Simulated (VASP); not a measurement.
A run of VASP 6.6.1 is set up as follows.

Contents of INCAR:

```
PREC     = Accurate       # precision mode
ENCUT    = 600            # plane-wave cutoff, eV
EDIFF    = 1E-6           # SCF threshold, eV
ISMEAR   = -1             # smearing method
SIGMA    = 0.1            # smearing width, eV
LREAL    = F              # projectors in reciprocal space
LASPH    = T              # aspherical terms in the spheres
NELM     = 200            # most SCF steps
ALGO     = Normal         # electronic algorithm
ISIF     = 2              # what is computed and relaxed
LWAVE    = F              # write WAVECAR
LCHARG   = T              # write CHGCAR
ISPIN    = 2              # spin polarisation
MAGMOM   = 2 -2 0 0       # initial moments
LORBIT   = 11             # projections on sites
LMAXMIX  = 4              # l up to which the mixer works
LDAU     = T              # DFT+U
LDAUTYPE = 2            
LDAUL    = 2 -1           # shell
LDAUU    = 5.3 0          # U, eV
LDAUJ    = 0 0          
LDAUPRINT= 1            
GGA      = PE             # functional
LELF     = T              # ELF
LVHAR    = T            
NBANDS   = 28             # bands
GGA_COMPAT= F
```

KPOINTS

```
regular mesh
0
Gamma
  6 6 4
```

The input POSCAR:

```
NiO
1.0
    2.0926370000      2.0933310000      0.0240120000
   -2.0841030000      2.0847960000     -0.0112730000
    0.0352840000      0.0127390000      4.2050720000
Ni O
2 2
Direct
    0.0095990000      0.9991890000      0.0006990000
    0.4968710000      0.5012770000      0.5025940000
    0.5122300000      0.5036580000      0.9918340000
    0.0151400000      0.9928560000      0.4857740000
```

Potentials or basis: VASP PAW PBE potentials, release 64 (Ni, O).

Run with:

```bash
$ cat potpaw_PBE.64/Ni/POTCAR potpaw_PBE.64/O/POTCAR > POTCAR
$ mpirun -np 1 vasp_std > vasp.out
```

What does it give for the pressure?

2.8 GPa.

Estimate the band gap on the k mesh.

2.15 eV.

What does it give for the net moment?

0.00 μB per cell.

Estimate the largest force.

0.528 eV/Å.

Stress tensor (GPa, compression positive):
```
 3.32 -0.42 -1.45
-0.42  2.67 -0.50
-1.45 -0.50  2.37
```

A k mesh can miss the band edges. The state reached can hang on the start; a lower one may exist.

Run time: the PBE+U single point behind this (4 atoms in its input) took 2.9 min of wall time on one MPI rank of virtual AMD Turin. The host was shared with other jobs, which can slow a run.
